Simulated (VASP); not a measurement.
Wanted: the native input for a VASP 6.6.1 run.

```
Task                   : relaxation of cell and atoms
Functional             : PBEsol
Potentials or basis    : VASP PAW PBE potentials, release 64 (K_sv)
Cutoff                 : 500 eV
k mesh                 : 12 × 12 × 12
Occupations            : fermi-dirac, width 0.08 eV
Spin                   : no spin polarisation
Target pressure        : 2.8 GPa
Dipole correction      : no
Further INCAR settings : ALGO = Normal; EDIFF = 1e-07; IBRION = 2; EDIFFG = -0.005; NSW = 32; ISIF = 3
```

The structure of K lies in POSCAR:

```
K
1.0
    0.0000000000      2.8995361584      2.8995361584
    2.8995361584      0.0000000000      2.8995361584
    2.8995361584      2.8995361584      0.0000000000
K
1
Direct
    0.0000000000      0.0000000000      0.0000000000
```

This isn't the form of K at room conditions, which is bcc.

One way to write it, as run:

INCAR

```
PREC     = Accurate       # precision mode
ENCUT    = 500            # plane-wave cutoff, eV
EDIFF    = 1E-7           # SCF threshold, eV
ISMEAR   = -1             # smearing method
SIGMA    = 0.08           # smearing width, eV
LREAL    = F              # projectors in reciprocal space
LASPH    = T              # aspherical terms in the spheres
NELM     = 120            # most SCF steps
ALGO     = Normal         # electronic algorithm
ISIF     = 3              # what is computed and relaxed
LWAVE    = F              # write WAVECAR
LCHARG   = F              # write CHGCAR
GGA      = PS             # functional
IBRION   = 2              # ionic algorithm
NSW      = 32             # ionic steps
EDIFFG   = -0.005         # ionic threshold
PSTRESS  = 28.0         
GGA_COMPAT= F            
NELMIN   = 4
```

KPOINTS

```
regular mesh
0
Gamma
  12 12 12
```

Potentials or basis: VASP PAW PBE potentials, release 64 (K_sv).

The run is started by

```bash
$ cat potpaw_PBE.64/K_sv/POTCAR > POTCAR
$ mpirun -np 1 vasp_std > vasp.out
```

Results of the run:

```json
{"Pressure after relaxing": "2.8 GPa", "Band gap on the k mesh": "zero (an odd number of electrons rules out a gap without spin polarisation)"}
```

Caveat: the cell is relaxed towards a set pressure, so the run minimises the enthalpy, not the energy; the PAW data sets were made with another functional, which shifts forces and pressure a little.

It used 30 s of CPU time on 1 thread of Intel Xeon 8481C, with other jobs on the host.
